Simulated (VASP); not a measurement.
# Se (P6/mmm) in VASP: single point with BLYP

Aim: the single point of Se with BLYP.

Program: VASP 6.6.1. These are calculated values, not measurements. Logs are shortened: lines on timing, memory, paths and dates and some standing lists are left out, and cuts for length are marked.

### Step 1. The cell of the first run

It takes space group P6/mmm (No. 191, hexagonal). The conventional cell has a = 4.873 Å, b = 4.873 Å, c = 3.877 Å, α = 90.00°, β = 90.00°, γ = 120.00°. Se (site symmetry 6/mmm) has 14 Se at 3.42 to 3.88 Å within 4.5 Å. Se (site symmetry -6m2) has 9 Se at 2.81 to 3.42 Å within 3.7 Å.

This isn't the form of Se at room conditions, which is trigonal, of chains.

### Step 2. Single point, BLYP (26.57 Å³/atom)

Contents of INCAR:

```
AGGAC    = 1.0          
AGGAX    = 1.0          
ALDAC    = 0.0          
ALDAX    = 1.0          
ALGO     = Normal         # electronic algorithm
EDIFF    = 1E-6           # SCF threshold, eV
ENCUT    = 500            # plane-wave cutoff, eV
GGA      = B5             # functional
GGA_COMPAT= F            
ISIF     = 2              # what is computed and relaxed
ISMEAR   = -1             # smearing method
LASPH    = T              # aspherical terms in the spheres
LCHARG   = T              # write CHGCAR
LELF     = T              # ELF
LREAL    = F              # projectors in reciprocal space
LVHAR    = T            
LWAVE    = F              # write WAVECAR
NBANDS   = 16             # bands
NELM     = 120            # most SCF steps
PREC     = Accurate       # precision mode
SIGMA    = 0.1            # smearing width, eV
```

Contents of KPOINTS:

```
k-points
0
Gamma
  9 9 9
```

Contents of POSCAR:

```
Se
1.0
    4.8728131533      0.0000000000      0.0000000000
   -2.4364065766      4.2199799786      0.0000000000
    0.0000000000      0.0000000000      3.8769930742
Se
3
Direct
    1.0000000000      1.0000000000      0.0000000000
    0.3333333333      0.6666666667      0.5000000000
    0.6666666667      0.3333333333      0.5000000000
```

Potentials or basis: VASP PAW PBE potentials, release 64 (Se).

Started as:

```bash
cat potpaw_PBE.64/Se/POTCAR > POTCAR
mpirun -np 1 vasp_std > vasp.out
```

OUTCAR:

```text
EDIFF = 1E-6
   ENCUT = 500
   GGA = B5
   ISIF = 2
   ISMEAR = -1
   LASPH = T
   LREAL = F
   NELM = 120
   PREC = Accurate

 ion  position               nearest neighbor table
   1  0.000  0.000  0.000-
   2  0.333  0.667  0.500-
   3  0.667  0.333  0.500-

  LATTYP: Found a hexagonal cell.
 ALAT       =     4.8728131533
 C/A-ratio  =     0.7956375408

  Lattice vectors:

 A1 = (   4.8728131533,   0.0000000000,   0.0000000000)
 A2 = (  -2.4364065766,   4.2199799786,   0.0000000000)
 A3 = (   0.0000000000,   0.0000000000,   3.8769930742)

Analysis of symmetry for initial positions (statically):
=====================================================================
 Subroutine PRICEL returns:
 Original cell was already a primitive cell.

 Routine SETGRP: Setting up the symmetry group for a
 hexagonal supercell.

 Subroutine GETGRP returns: Found 24 space group operations
 (whereof 24 operations were pure point group operations)
 out of a pool of 24 trial point group operations.

The static configuration has the point symmetry D_6h.

Analysis of symmetry for dynamics (positions and initial velocities):
=====================================================================
 Subroutine PRICEL returns:
 Original cell was already a primitive cell.

 Routine SETGRP: Setting up the symmetry group for a
 hexagonal supercell.

 Subroutine GETGRP returns: Found 24 space group operations
 (whereof 24 operations were pure point group operations)
 out of a pool of 24 trial point group operations.

The dynamic configuration has the point symmetry D_6h.

 Subroutine INISYM returns: Found 24 space group operations
 (whereof 24 operations are pure point group operations),
 and found     1 'primitive' translations

----------------------------------------------------------------------------------------

                                     Primitive cell

  volume of cell :      79.7233

  direct lattice vectors                    reciprocal lattice vectors
     4.872813153  0.000000000  0.000000000     0.205220264  0.118483974  0.000000000
    -2.436406577  4.219979979  0.000000000     0.000000000  0.236967949  0.000000000
     0.000000000  0.000000000  3.876993074     0.000000000  0.000000000  0.257931851

  length of vectors
     4.872813153  4.872813153  3.876993074     0.236967949  0.236967949  0.257931851

  position of ions in fractional coordinates (direct lattice)
     0.000000000  0.000000000  0.000000000
     0.333333333  0.666666667  0.500000000
     0.666666667  0.333333333  0.500000000

  ion indices of the primitive-cell ions
   primitive index   ion index
                 1           1
                 2           2
                 3           3

----------------------------------------------------------------------------------------

 KPOINTS: k-points

Automatic generation of k-mesh.
 Grid dimensions read from file:
 generate k-points for:    9    9    9

 Generating k-lattice:

  Cartesian coordinates                     Fractional coordinates (reciprocal lattice)
     0.022802252  0.013164886  0.000000000     0.111111111  0.000000000  0.000000000
     0.000000000  0.026329772  0.000000000     0.000000000  0.111111111  0.000000000
     0.000000000  0.000000000  0.028659095     0.000000000  0.000000000  0.111111111

  Length of vectors
     0.026329772  0.026329772  0.028659095

  Shift w.r.t. Gamma in fractional coordinates (k-lattice)
     0.000000000  0.000000000  0.000000000

 Subroutine IBZKPT returns following result:
 ===========================================

 Found     60 irreducible k-points:

 Following reciprocal coordinates:
            Coordinates               Weight
  0.000000  0.000000  0.000000      1.000000
  0.111111 -0.000000  0.000000      6.000000
  0.222222 -0.000000  0.000000      6.000000
  0.333333 -0.000000  0.000000      6.000000
  0.444444 -0.000000  0.000000      6.000000
  0.111111  0.111111  0.000000      6.000000
[... 16 lines left out ...]
  0.333333  0.222222  0.111111     24.000000
  0.333333  0.333333  0.111111      4.000000
 [... further k-points ...]
   k-points           NKPTS =     60   k-points in BZ     NKDIM =     60   number of bands    NBANDS=     16
   number of dos      NEDOS =    301   number of ions     NIONS =      3
   total plane-waves  NPLWV =  36288
   dimension x,y,z NGX =    36 NGY =   36 NGZ =   28
   dimension x,y,z NGXF=    72 NGYF=   72 NGZF=   56
   ions per type =               3
   NGX,Y,Z   is equivalent  to a cutoff of  12.28, 12.28, 12.01 a.u.
   NGXF,Y,Z  is equivalent  to a cutoff of  24.56, 24.56, 24.01 a.u.
 SYSTEM =  unknown system
   PREC   = accura    normal or accurate (medium, high low for compatibility)
   ISTART =      0    job   : 0-new  1-cont  2-samecut
   ICHARG =      2    charge: 1-file 2-atom 10-const
   ISPIN  =      1    spin polarized calculation?
   LNONCOLLINEAR =      F non collinear calculations
   LSORBIT =      F    spin-orbit coupling
   LASPH  =      T    aspherical Exc in radial PAW
   ENCUT  =  500.0 eV  36.75 Ry    6.06 a.u.   8.88  8.88  7.07*2*pi/ulx,y,z
   NELM   =    120;   NELMIN=  2; NELMDL= -5     # of ELM steps
   EDIFF  = 0.1E-05   stopping-criterion for ELM
   LREAL  =      F    real-space projection
   EDIFFG = 0.1E-04   stopping-criterion for IOM
   NSW    =      0    number of steps for IOM
   IBRION =     -1    ionic relax: 0-MD 1-quasi-New 2-CG
   NFREE  =      0    steps in history (QN), initial steepest desc. (CG)
   ISIF   =      2    stress and relaxation
   ISYM   =      2    0-nonsym 1-usesym 2-fastsym
   POTIM  = 0.5000    time-step for ionic-motion
   TEBEG  =    0.0;   TEEND  =   0.0 temperature during run
   PSTRESS=    0.0 pullay stress
   NELECT =      18.0000    total number of electrons
   NUPDOWN=      -1.0000    fix difference up-down
   EMIN   =  10.00;   EMAX   =-10.00  energy-range for DOS
   EFERMI =   0.00;   METHOD = LEGACY
   ISMEAR =    -1;   SIGMA  =   0.10  broadening in eV -4-tet -1-fermi 0-gaus
   EFERMI_NEDOS =   21; number of points for ismear=-14 and -15
   IALGO  =     38    algorithm
   IMIX   =      4    mixing-type and parameters
     AMIX     =   0.40;   BMIX     =  1.00
     AMIX_MAG =   1.60;   BMIX_MAG =  1.00
  volume/ion in A,a.u.               =      26.57       179.33
  Fermi-wavevector in a.u.,A,eV,Ry     =   0.996867  1.883806 13.520709  0.993744
  Thomas-Fermi vector in A             =   2.128985
   LORBIT       =      0    0 simple, 1 ext, 2 COOP (PROOUT), +10 PAW based schemes
   GGA     = B5    functional components
   LHFCALC =     F    Hartree Fock is set to
   AEXX    =    0.0000 exact exchange contribution
   IVDW    =     0    specifies the selected vdW correction
   LEPSILON=     F    determine dielectric tensor
   LRPA    =     F    only Hartree local field effects (RPA)
 non-spin polarized calculation
  energy-cutoff  :      500.00
  volume of cell :       79.72
 maximum number of plane-waves:      2043
 NGX is ok and might be reduce to    36

 number of electron      17.9999999 magnetization

 Free energy of the ion-electron system (eV)
  ---------------------------------------------------
  ext. energy  EPLUGINS =         0.00000000
  ---------------------------------------------------
  free energy    TOTEN  =        -6.82366775 eV

  energy without entropy =       -6.70740218  energy(sigma->0) =       -6.76553497

 E-fermi :   2.9724     XC(G=0):  -8.6920

 val. band max:        2.9672011918   @ k =   0.2222   0.2222   0.0000
 cond. band min:       2.9896312972   @ k =   0.1111  -0.0000   0.2222
 fundamental gap:      0.0224301054
 Fermi energy:         2.9723585734

 k-point     1 :       0.0000    0.0000    0.0000
  band No.  band energies     occupation
      1     -11.5850      2.00000
      2      -8.4940      2.00000
      3      -7.9823      2.00000
      4      -0.8869      2.00000
      5      -0.8869      2.00000
      6       0.4480      2.00000
[... 8 lines left out ...]
     15      13.5285      0.00000
     16      13.5286      0.00000

 k-point     2 :       0.1111   -0.0000    0.0000
  band No.  band energies     occupation
      1     -11.5103      2.00000
      2      -8.5358      2.00000
      3      -8.1217      2.00000
      4      -1.1126      2.00000
      5      -0.9016      2.00000
      6       0.5284      2.00000
[... 8 lines left out ...]
     15      12.5476      0.00000
     16      12.9406      0.00000

 k-point     3 :       0.2222   -0.0000    0.0000
  band No.  band energies     occupation
      1     -11.2906      2.00000
      2      -8.6973      2.00000
      3      -8.4426      2.00000
      4      -1.4885      2.00000
      5      -0.7328      2.00000
      6       0.7659      2.00000
[... 8 lines left out ...]
     15      11.8055      0.00000
     16      12.3614      0.00000

 k-point     4 :       0.3333   -0.0000    0.0000
  band No.  band energies     occupation
      1     -10.9430      2.00000
      2      -9.1545      2.00000
      3      -8.6187      2.00000
      4      -1.7842      2.00000
      5      -0.2644      2.00000
      6       1.1478      2.00000
[... 8 lines left out ...]
     15      11.5528      0.00000
     16      11.9736      0.00000
[... 324 lines left out ...]
 k-point    22 :       0.2222    0.2222    0.1111
  band No.  band energies     occupation
      1     -10.6994      2.00000
      2      -9.1754      2.00000
      3      -8.9172      2.00000
      4      -1.5352      2.00000
      5      -0.3355      2.00000
      6       0.9643      2.00000
[... 8 lines left out ...]
     15      11.3109      0.00000
     16      12.1341      0.00000

 k-point    23 :       0.3333    0.2222    0.1111
  band No.  band energies     occupation
      1     -10.3008      2.00000
      2      -9.6229      2.00000
      3      -9.0151      2.00000
      4      -1.5192      2.00000
      5       0.1164      2.00000
      6       0.9114      2.00000
[... 8 lines left out ...]
     15      11.3278      0.00000
     16      12.3302      0.00000

 k-point    24 :       0.3333    0.3333    0.1111
  band No.  band energies     occupation
      1      -9.9276      2.00000
      2      -9.9276      2.00000
      3      -9.1446      2.00000
      4      -1.4019      2.00000
      5       0.4995      2.00000
      6       0.4995      2.00000
[... 8 lines left out ...]
     15      11.2579      0.00000
     16      12.5491      0.00000

 [... further k-points ...]

------------------------ aborting loop because EDIFF is reached ----------------------------------------

  FORCE on cell =-STRESS in cart. coord.  units (eV):
  Direction    XX          YY          ZZ          XY          YZ          ZX
  --------------------------------------------------------------------------------------
  -------------------------------------------------------------------------------------
  Total       -1.8380728     -1.8380728     -0.6865862     -0.0000000      0.0000000      0.0000000
  in kB      -36.9392533    -36.9392533    -13.7981368     -0.0000000      0.0000000      0.0000000
  external PRESSURE =     -29.2255478 kB  Pullay stress =       0.0000000 kB

 VOLUME and BASIS-vectors are now :
 -----------------------------------------------------------------------------
  energy-cutoff  :      500.00
  volume of cell :       79.72
      direct lattice vectors                 reciprocal lattice vectors
     4.872813153  0.000000000  0.000000000     0.205220264  0.118483974  0.000000000
    -2.436406577  4.219979979  0.000000000     0.000000000  0.236967949  0.000000000
     0.000000000  0.000000000  3.876993074     0.000000000  0.000000000  0.257931851

 POSITION                                       TOTAL-FORCE (eV/Angst)
 -----------------------------------------------------------------------------------
      0.00000      0.00000      0.00000        -0.000000      0.000000      0.000000
     -0.00000      2.81332      1.93850         0.000000      0.000000     -0.000000
      2.43641      1.40666      1.93850        -0.000000     -0.000000      0.000000
 -----------------------------------------------------------------------------------
    total drift:                                0.000000      0.000000     -0.000000

  FREE ENERGIE OF THE ION-ELECTRON SYSTEM (eV)
  ---------------------------------------------------
  free  energy   TOTEN  =        -6.8236677546 eV

  energy  without entropy=       -6.7074021756  energy(sigma->0) =       -6.76553497
```

Wall time 90 s (1 thread of Intel Xeon 8481C, shared host); peak memory 0.2 GiB.

Results:

| Quantity | Value |
| --- | --- |
| Free energy | -6.8237 eV |
| Pressure | -2.9 GPa |
| Band gap on the k mesh | zero (bands 9 and 10 overlap by 1.46 eV) |

Caveat: the PAW data sets were made with another functional, which shifts forces and pressure a little.

The gap in the log of VASP goes by the Fermi energy; the results here count the filled bands.